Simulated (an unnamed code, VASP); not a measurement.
Two plane-wave programs on MnO

The input INCAR:

```
SYSTEM = MnO
PREC = Accurate
ENCUT = 1340
EDIFF = 1E-6
ISMEAR = 0
SIGMA = 0.05
LREAL = .FALSE.
LASPH = .TRUE.
NELM = 200
ALGO = Normal
ISIF = 2
LWAVE = .FALSE.
LCHARG = .TRUE.
ISPIN = 2
MAGMOM = 4.76 0.18
LORBIT = 11
LMAXMIX = 4
LDAU = .TRUE.
LDAUTYPE = 2
LDAUL = 2 -1
LDAUU = 3.9 0
LDAUJ = 0 0
LDAUPRINT = 1
GGA = PE
LELF = .TRUE.
LVHAR = .TRUE.
NBANDS = 22
GGA_COMPAT = .FALSE.
```

The input KPOINTS:

```
regular mesh
0
G
  12 12 12
  0 0 0
```

Contents of POSCAR:

```
MnO
1.0
    0.0000000000      2.2680518477      2.2680518477
    2.2680518477      0.0000000000      2.2680518477
    2.2680518477      2.2680518477      0.0000000000
Mn O
1 1
Direct
    0.0000000000      0.0000000000      0.0000000000
    0.5000000000      0.5000000000      0.5000000000
```

Input for the unnamed code:

```yaml
crystal:
  lattice:
    - [0.0, 2.2680518477, 2.2680518477]
    - [2.2680518477, 0.0, 2.2680518477]
    - [2.2680518477, 2.2680518477, 0.0]
  atoms:
    - { symbol: Mn, position: [0.0, 0.0, 0.0], spin: 4.7 }
    - { symbol: O, position: [0.5, 0.5, 0.5] }
basis:
  ecutwfc: 420
  ecutrho_ratio: 4
kpoints:
  mp_grid: { grid: [12, 12, 12] }
hamiltonian:
  xc: pbe
  hubbard:
    sites:
      - { species: Mn, l: d, u_eff: 3.9, starting_ns: start.occupation_matrices }
    ns_hold: { iters: 6 }
scf:
  occupations: { method: gaussian, width: 0.05 }
  lower_state_search: "off"
output:
  forces: true
  stress: true
  eigenvalues: true
  populations: true
  hubbard: { sites: [{ species: Mn, l: d }] }
magnetization:
  spin_polarized: true
```

Alike in both runs: task single point; functional PBE; k mesh 12 × 12 × 12; occupations gaussian, width 0.05 eV; collinear spin; Hubbard terms Mn d U = 3.9 eV.

|  | VASP | unnamed code |
| --- | --- | --- |
| version | VASP 6.6.1 | unnamed code |
| potentials or method | VASP PAW PBE potentials, release 64 (Mn_sv, O_h) | scalar-relativistic, plane waves, PAW |
| plane-wave cutoff (eV) | 1340 | 420 |
| valence electrons in the cell | 21 | 21 |

VASP gave:

| Property | Result |
| --- | --- |
| pressure (GPa) | -2.7 |
| net moment per atom (μB) | 2.50 |
| size of the moment on the site where the two differ most (μB) | 4.51 |

Problem. Estimate the unnamed code's values.

Solution. Pressure (GPa): -0.3; net moment per atom (μB): 2.50; size of the moment on the site where the two differ most (μB): 4.32.

Site moments also hang on the region over which each program counts them. The programs project onto different local orbitals, so the same U acts differently, and such runs can settle in different states. The unnamed code's warnings: filled band counts differ across k points, stability check not made.

Run times:

|  | unnamed code | VASP |
| --- | --- | --- |
| wall time | 3.2 s | not given |
| run on | 4 threads | 1 core |
| processor | AMD EPYC 7R43 (Zen 3) | AMD EPYC 7R13 (Zen 3) |
| launch command | `dft run input.yaml --threads 4 --pin off --max-ram 10240MiB --backend cpu --events-out ev --progress --plain --runs-dir out` | `mpirun -np 1 vasp_std > vasp.out` |

Each time is that of a single run on a host shared with other jobs, which can slow it. A time includes anything else that the run computed. The unnamed code was a development build. These times show the scale of the cost.
